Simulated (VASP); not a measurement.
Runs of VASP 6.6.1 on BN. The structure is that of space group P2_1/c (No. 14), or close to it. The cells are those of the table. 

```csv
cell,gap on the mesh (eV),pressure (GPa),largest force (eV/Å)
"a = 4.429, b = 4.423, c = 2.623 Å, angles 90.0, 95.9, 90.0°, 8 atoms",4.58,-7.2,0.43
"a = 4.429, b = 4.423, c = 2.553 Å, angles 90.0, 96.0, 90.0°, 8 atoms",(a),2.8,0.71
"a = 4.434, b = 4.423, c = 2.555 Å, angles 90.0, 98.0, 90.0°, 8 atoms",4.48,4.9,1.02
"a = 4.425, b = 4.423, c = 2.551 Å, angles 90.0, 94.0, 90.0°, 8 atoms",(c),1.3,0.45
"a = 4.434, b = 4.423, c = 2.625 Å, angles 90.0, 97.9, 90.0°, 8 atoms",4.46,(b),0.64
```

Alike in all rows: task single point; level PBE; potentials or basis VASP PAW PBE potentials, release 64 (B, N); no spin polarisation; k mesh 6 × 6 × 10; cutoff (eV) 600; smearing gaussian 0.05 eV.

Q: Fill in the values left out.

A: (a) 4.61; (b) -5.3; (c) 4.70.

Caveats: the stress differs along the axes, from -22 to 2 GPa (at least some runs); the stress differs along the axes, from 2 to 7 GPa (at least some runs); forces of over 1 eV/Å act on the atoms, so gaps and moduli don't describe the material at rest (at least some runs); the stress differs along the axes, from -20 to 5 GPa (at least some runs).

A k mesh can miss the band edges.

Timing: 5 timed runs behind this (PBE single point; inputs of 8 atoms) took 3.8 to 4 min of wall time each (median 3.9 min), on one MPI rank of Intel Xeon 8259CL. Launch command: `mpirun -np 1 vasp_std > vasp.out`. The hosts were shared with other jobs, which can slow a run.
